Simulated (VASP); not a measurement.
# NaTiO3 (Pm-3m) in VASP: a series of runs

The runs below take NaTiO3 through single point, with LDA.

Program: VASP 6.6.1. These are calculated values, not measurements. Logs are shortened: lines on timing, memory, paths and dates and some standing lists are left out, and cuts for length are marked.

### 1 The cell of the first run

It takes space group Pm-3m (No. 221, cubic). The conventional cell has a = 3.795 Å, b = 3.795 Å, c = 3.795 Å, α = 90.00°, β = 90.00°, γ = 90.00°. Within 3.5 Å of Na (site symmetry m-3m) lie 12 O at 2.68 Å and 8 Ti at 3.29 Å. Within 2.5 Å of Ti (site symmetry m-3m) lie 6 O at 1.90 Å. Within 2.5 Å of O (site symmetry 4/mmm) lie 2 Ti at 1.90 Å.

### 2 Single point, LDA

INCAR reads:

```
SYSTEM = NaTiO3
PREC     = Accurate       ! precision mode
ENCUT    = 600            ! plane-wave cutoff, eV
EDIFF    = 1E-6           ! SCF threshold, eV
ISMEAR   = -1             ! smearing method
SIGMA    = 0.15           ! smearing width, eV
LREAL    = .False.        ! projectors in reciprocal space
LASPH    = .True.         ! aspherical terms in the spheres
NELM     = 120            ! most SCF steps
ALGO     = Normal         ! electronic algorithm
ISIF     = 2              ! what is computed and relaxed
LWAVE    = .False.        ! write WAVECAR
LCHARG   = .False.        ! write CHGCAR
GGA      = CA             ! functional
NBANDS   = 26             ! bands
GGA_COMPAT= .False.
```

KPOINTS reads:

```
regular mesh
0
Gamma
  6 6 6
  0 0 0
```

POSCAR reads:

```
NaTiO3
1.0
    3.7953654720      0.0000000000      0.0000000000
    0.0000000000      3.7953654720      0.0000000000
    0.0000000000      0.0000000000      3.7953654720
Na Ti O
1 1 3
Direct
    0.0000000000      0.0000000000      0.0000000000
    0.5000000000      0.5000000000      0.5000000000
    0.5000000000      0.5000000000      0.0000000000
    0.5000000000      0.0000000000      0.5000000000
    0.0000000000      0.5000000000      0.5000000000
```

Potentials or basis: VASP PAW LDA potentials, release 64 (Na_pv, Ti_sv, O).

The run is started by

```
> cat potpaw_LDA.64/Na_pv/POTCAR potpaw_LDA.64/Ti_sv/POTCAR potpaw_LDA.64/O/POTCAR > POTCAR
> mpirun -np 1 vasp_std > vasp.out
```

OUTCAR:

```text
SYSTEM = NaTiO3
   PREC = Accurate
   ENCUT = 600
   EDIFF = 1E-6
   ISMEAR = -1
   LREAL = .False.
   LASPH = .True.
   NELM = 120
   ISIF = 2
   GGA = CA

 ion  position               nearest neighbor table
   1  0.000  0.000  0.000-
   2  0.500  0.500  0.500-   3 1.90   4 1.90   5 1.90   3 1.90   4 1.90   5 1.90
   3  0.500  0.500  0.000-   2 1.90   2 1.90
   4  0.500  0.000  0.500-   2 1.90   2 1.90
   5  0.000  0.500  0.500-   2 1.90   2 1.90

  LATTYP: Found a simple cubic cell.
 ALAT       =     3.7953654720

  Lattice vectors:

 A1 = (   3.7953654720,   0.0000000000,   0.0000000000)
 A2 = (   0.0000000000,   3.7953654720,   0.0000000000)
 A3 = (   0.0000000000,   0.0000000000,   3.7953654720)

Analysis of symmetry for initial positions (statically):
=====================================================================
 Subroutine PRICEL returns:
 Original cell was already a primitive cell.

 Routine SETGRP: Setting up the symmetry group for a
 simple cubic supercell.

 Subroutine GETGRP returns: Found 48 space group operations
 (whereof 48 operations were pure point group operations)
 out of a pool of 48 trial point group operations.

The static configuration has the point symmetry O_h .

Analysis of symmetry for dynamics (positions and initial velocities):
=====================================================================
 Subroutine PRICEL returns:
 Original cell was already a primitive cell.

 Routine SETGRP: Setting up the symmetry group for a
 simple cubic supercell.

 Subroutine GETGRP returns: Found 48 space group operations
 (whereof 48 operations were pure point group operations)
 out of a pool of 48 trial point group operations.

The dynamic configuration has the point symmetry O_h .

 Subroutine INISYM returns: Found 48 space group operations
 (whereof 48 operations are pure point group operations),
 and found     1 'primitive' translations

----------------------------------------------------------------------------------------

                                     Primitive cell

  volume of cell :      54.6715

  direct lattice vectors                    reciprocal lattice vectors
     3.795365472  0.000000000  0.000000000     0.263479237  0.000000000  0.000000000
     0.000000000  3.795365472  0.000000000     0.000000000  0.263479237  0.000000000
     0.000000000  0.000000000  3.795365472     0.000000000  0.000000000  0.263479237

  length of vectors
     3.795365472  3.795365472  3.795365472     0.263479237  0.263479237  0.263479237

  position of ions in fractional coordinates (direct lattice)
     0.000000000  0.000000000  0.000000000
     0.500000000  0.500000000  0.500000000
     0.500000000  0.500000000  0.000000000
     0.500000000  0.000000000  0.500000000
     0.000000000  0.500000000  0.500000000

  ion indices of the primitive-cell ions
   primitive index   ion index
                 1           1
                 2           2
                 3           3
                 4           4
                 5           5

----------------------------------------------------------------------------------------

 KPOINTS: regular mesh

Automatic generation of k-mesh.
 Grid dimensions read from file:
 generate k-points for:    6    6    6

 Generating k-lattice:

  Cartesian coordinates                     Fractional coordinates (reciprocal lattice)
     0.043913206  0.000000000  0.000000000     0.166666667  0.000000000  0.000000000
     0.000000000  0.043913206  0.000000000     0.000000000  0.166666667  0.000000000
     0.000000000  0.000000000  0.043913206     0.000000000  0.000000000  0.166666667

  Length of vectors
     0.043913206  0.043913206  0.043913206

  Shift w.r.t. Gamma in fractional coordinates (k-lattice)
     0.000000000  0.000000000  0.000000000

 Subroutine IBZKPT returns following result:
 ===========================================

 Found     20 irreducible k-points:

 Following reciprocal coordinates:
            Coordinates               Weight
  0.000000  0.000000  0.000000      1.000000
  0.166667  0.000000  0.000000      6.000000
  0.333333  0.000000  0.000000      6.000000
  0.500000  0.000000  0.000000      3.000000
  0.166667  0.166667  0.000000     12.000000
  0.333333  0.166667  0.000000     24.000000
[... 12 lines left out ...]
  0.500000  0.500000  0.333333      6.000000
  0.500000  0.500000  0.500000      1.000000
   k-points           NKPTS =     20   k-points in BZ     NKDIM =     20   number of bands    NBANDS=     26
   number of dos      NEDOS =    301   number of ions     NIONS =      5
   total plane-waves  NPLWV =  27000
   dimension x,y,z NGX =    30 NGY =   30 NGZ =   30
   dimension x,y,z NGXF=    60 NGYF=   60 NGZF=   60
   ions per type =               1   1   3
   NGX,Y,Z   is equivalent  to a cutoff of  13.14, 13.14, 13.14 a.u.
   NGXF,Y,Z  is equivalent  to a cutoff of  26.28, 26.28, 26.28 a.u.
 SYSTEM =  NaTiO3
   PREC   = accura    normal or accurate (medium, high low for compatibility)
   ISTART =      0    job   : 0-new  1-cont  2-samecut
   ICHARG =      2    charge: 1-file 2-atom 10-const
   ISPIN  =      1    spin polarized calculation?
   LNONCOLLINEAR =      F non collinear calculations
   LSORBIT =      F    spin-orbit coupling
   LASPH  =      T    aspherical Exc in radial PAW
   ENCUT  =  600.0 eV  44.10 Ry    6.64 a.u.   7.58  7.58  7.58*2*pi/ulx,y,z
   NELM   =    120;   NELMIN=  2; NELMDL= -5     # of ELM steps
   EDIFF  = 0.1E-05   stopping-criterion for ELM
   LREAL  =      F    real-space projection
[... 7 lines left out ...]
   TEBEG  =    0.0;   TEEND  =   0.0 temperature during run
   PSTRESS=    0.0 pullay stress
   NELECT =      37.0000    total number of electrons
   NUPDOWN=      -1.0000    fix difference up-down
   EMIN   =  10.00;   EMAX   =-10.00  energy-range for DOS
   EFERMI =   0.00;   METHOD = LEGACY
   ISMEAR =    -1;   SIGMA  =   0.15  broadening in eV -4-tet -1-fermi 0-gaus
   EFERMI_NEDOS =   21; number of points for ismear=-14 and -15
   IALGO  =     38    algorithm
   IMIX   =      4    mixing-type and parameters
     AMIX     =   0.40;   BMIX     =  1.00
     AMIX_MAG =   1.60;   BMIX_MAG =  1.00
  volume/ion in A,a.u.               =      10.93        73.79
  Fermi-wavevector in a.u.,A,eV,Ry     =   1.437326  2.716151 28.108339  2.065905
  Thomas-Fermi vector in A             =   2.556416
   LORBIT       =      0    0 simple, 1 ext, 2 COOP (PROOUT), +10 PAW based schemes
   GGA     = CA    functional components
   LHFCALC =     F    Hartree Fock is set to
   AEXX    =    0.0000 exact exchange contribution
   IVDW    =     0    specifies the selected vdW correction
   LEPSILON=     F    determine dielectric tensor
   LRPA    =     F    only Hartree local field effects (RPA)
 non-spin polarized calculation
  energy-cutoff  :      600.00
  volume of cell :       54.67
 maximum number of plane-waves:      1856
   NGX = 15   NGY = 15   NGZ = 15

 number of electron      37.0000018 magnetization

 Free energy of the ion-electron system (eV)
  ---------------------------------------------------
  ext. energy  EPLUGINS =         0.00000000
  ---------------------------------------------------
  free energy    TOTEN  =       -38.73384160 eV

  energy without entropy =      -38.54130011  energy(sigma->0) =      -38.63757086

 E-fermi :   2.4305     XC(G=0): -11.2851

 val. band max:        2.4124050113   @ k =   0.3333   0.3333   0.1667
 cond. band min:       2.4596086436   @ k =   0.5000   0.3333   0.3333
 fundamental gap:      0.0472036323
 Fermi energy:         2.4305156304

 k-point     1 :       0.0000    0.0000    0.0000
  band No.  band energies     occupation
      1     -52.6149      2.00000
      2     -29.3154      2.00000
      3     -29.3154      2.00000
      4     -29.3154      2.00000
      5     -18.7132      2.00000
      6     -18.7132      2.00000
[... 18 lines left out ...]
     25       8.2628      0.00000
     26      14.2599      0.00000

 k-point     2 :       0.1667    0.0000    0.0000
  band No.  band energies     occupation
      1     -52.6142      2.00000
      2     -29.3428      2.00000
      3     -29.3143      2.00000
      4     -29.3143      2.00000
      5     -18.7252      2.00000
      6     -18.7126      2.00000
[... 18 lines left out ...]
     25       8.8690      0.00000
     26      13.9698      0.00000

 k-point     3 :       0.3333    0.0000    0.0000
  band No.  band energies     occupation
      1     -52.6129      2.00000
      2     -29.3969      2.00000
      3     -29.3121      2.00000
      4     -29.3121      2.00000
      5     -18.7487      2.00000
      6     -18.7114      2.00000
[... 18 lines left out ...]
     25      10.2475      0.00000
     26      13.0348      0.00000

 k-point     4 :       0.5000    0.0000    0.0000
  band No.  band energies     occupation
      1     -52.6123      2.00000
      2     -29.4236      2.00000
      3     -29.3110      2.00000
      4     -29.3110      2.00000
      5     -18.7603      2.00000
      6     -18.7108      2.00000
[... 18 lines left out ...]
     25      11.3776      0.00000
     26      11.9268      0.00000
[... 380 lines left out ...]
      1     -52.6084      2.00000
      2     -29.4160      2.00000
      3     -29.3887      2.00000
      4     -29.3880      2.00000
      5     -18.7361      2.00000
      6     -18.7282      2.00000
[... 18 lines left out ...]
     25      11.7188      0.00000
     26      14.2221      0.00000

 k-point    19 :       0.5000    0.5000    0.3333
  band No.  band energies     occupation
      1     -52.6078      2.00000
      2     -29.4147      2.00000
      3     -29.4147      2.00000
      4     -29.3871      2.00000
      5     -18.7332      2.00000
      6     -18.7332      2.00000
[... 18 lines left out ...]
     25      12.0923      0.00000
     26      14.5967      0.00000

 k-point    20 :       0.5000    0.5000    0.5000
  band No.  band energies     occupation
      1     -52.6072      2.00000
      2     -29.4134      2.00000
      3     -29.4134      2.00000
      4     -29.4134      2.00000
      5     -18.7310      2.00000
      6     -18.7310      2.00000
[... 18 lines left out ...]
     25      12.0924      0.00000
     26      15.6088      0.00000

------------------------ aborting loop because EDIFF is reached ----------------------------------------

  FORCE on cell =-STRESS in cart. coord.  units (eV):
  Direction    XX          YY          ZZ          XY          YZ          ZX
  --------------------------------------------------------------------------------------
  -------------------------------------------------------------------------------------
  Total        0.9351782      0.9351782      0.9351782     -0.0000000     -0.0000000      0.0000000
  in kB       27.4059062     27.4059062     27.4059062     -0.0000000     -0.0000000      0.0000000
  external PRESSURE =      27.4059062 kB  Pullay stress =       0.0000000 kB

 VOLUME and BASIS-vectors are now :
 -----------------------------------------------------------------------------
  energy-cutoff  :      600.00
  volume of cell :       54.67
      direct lattice vectors                 reciprocal lattice vectors
     3.795365472  0.000000000  0.000000000     0.263479237  0.000000000  0.000000000
     0.000000000  3.795365472  0.000000000     0.000000000  0.263479237  0.000000000
     0.000000000  0.000000000  3.795365472     0.000000000  0.000000000  0.263479237

 POSITION                                       TOTAL-FORCE (eV/Angst)
 -----------------------------------------------------------------------------------
      0.00000      0.00000      0.00000         0.000000      0.000000      0.000000
      1.89768      1.89768      1.89768         0.000000      0.000000      0.000000
      1.89768      1.89768      0.00000         0.000000      0.000000      0.000000
      1.89768      0.00000      1.89768         0.000000      0.000000      0.000000
      0.00000      1.89768      1.89768         0.000000      0.000000      0.000000
 -----------------------------------------------------------------------------------
    total drift:                                0.000000      0.000000     -0.000000

  FREE ENERGIE OF THE ION-ELECTRON SYSTEM (eV)
  ---------------------------------------------------
  free  energy   TOTEN  =       -38.7338415982 eV

  energy  without entropy=      -38.5413001121  energy(sigma->0) =      -38.63757086
```

Run time: 40 s. Hardware: 1 thread of Intel Xeon (Emerald Rapids), shared host; peak memory 0.16 GiB.

What came out:

| Item | Value |
| --- | --- |
| Free energy | -38.7338 eV |
| Pressure | 2.7 GPa |
| Band gap on the k mesh | zero (an odd number of electrons rules out a gap without spin polarisation) |

Caveat: an odd number of electrons without spin polarisation forces a metal; a magnetic or distorted state may lie lower; semilocal functionals often make such compounds metallic where correlation or magnetic order opens a gap, which also shifts bond lengths.

### 3 Single point, LDA

This run uses another cell than the first one, of 11.89 Å³/atom.

INCAR reads:

```
SYSTEM = NaTiO3
PREC = Accurate
ENCUT = 600
EDIFF = 1E-6
ISMEAR = -1
SIGMA = 0.15
LREAL = .FALSE.
LASPH = .TRUE.
NELM = 120
ALGO = Normal
ISIF = 2
LWAVE = .FALSE.
LCHARG = .TRUE.
GGA = CA
LELF = .TRUE.
LVHAR = .TRUE.
NBANDS = 26
GGA_COMPAT = .FALSE.
```

KPOINTS reads:

```
Automatic mesh
0
G
  6 6 6
  0 0 0
```

Changes to POSCAR since step 2:

```diff
@@ -2,5 +2,5 @@
 1.0
-    3.7953654720      0.0000000000      0.0000000000
-    0.0000000000      3.7953654720      0.0000000000
-    0.0000000000      0.0000000000      3.7953654720
+    3.9023330000      0.0000000000      0.0000000000
+    0.0000000000      3.9023330000      0.0000000000
+    0.0000000000      0.0000000000      3.9023330000
 Na Ti O
```

Potentials or basis: VASP PAW LDA potentials, release 64 (Na_pv, Ti_sv, O).

The run is started by

```
> cat potpaw_LDA.64/Na_pv/POTCAR potpaw_LDA.64/Ti_sv/POTCAR potpaw_LDA.64/O/POTCAR > POTCAR
> mpirun -np 1 vasp_std > vasp.out
```

Wall time 32 s (1 thread of Intel Xeon 8481C, shared host); peak memory 0.17 GiB.

The run converged. Its results:

```
Free energy            : -38.6197 eV
Pressure               : -10.2 GPa
Band gap on the k mesh : zero (an odd number of electrons rules out a gap without spin polarisation)
```

Levels at points of the mesh, in eV from the Fermi level:
| k point | band 16 | band 17 | band 18 | band 19 | band 20 | band 21 | band 22 | band 23 |
| --- | --- | --- | --- | --- | --- | --- | --- | --- |
| (0.00, 0.00, 0.00) | -0.69 | -0.22 | -0.22 | -0.22 | 2.39 | 2.39 | 2.39 | 4.69 |
| (0.50, 0.00, 0.00) | -2.10 | -1.07 | -0.36 | -0.36 | 2.44 | 4.11 | 4.11 | 4.69 |
| (0.50, 0.50, 0.00) | -1.52 | -1.52 | -1.44 | 0.33 | 4.12 | 4.12 | 4.73 | 5.69 |
| (0.50, 0.50, 0.50) | -3.89 | 0.35 | 0.35 | 0.35 | 4.75 | 4.75 | 4.75 | 8.04 |

Caveat: the cell stands under tension; an odd number of electrons without spin polarisation forces a metal; a magnetic or distorted state may lie lower; semilocal functionals often make such compounds metallic where correlation or magnetic order opens a gap, which also shifts bond lengths.

The gap in the log of VASP goes by the Fermi energy; the results here count the filled bands.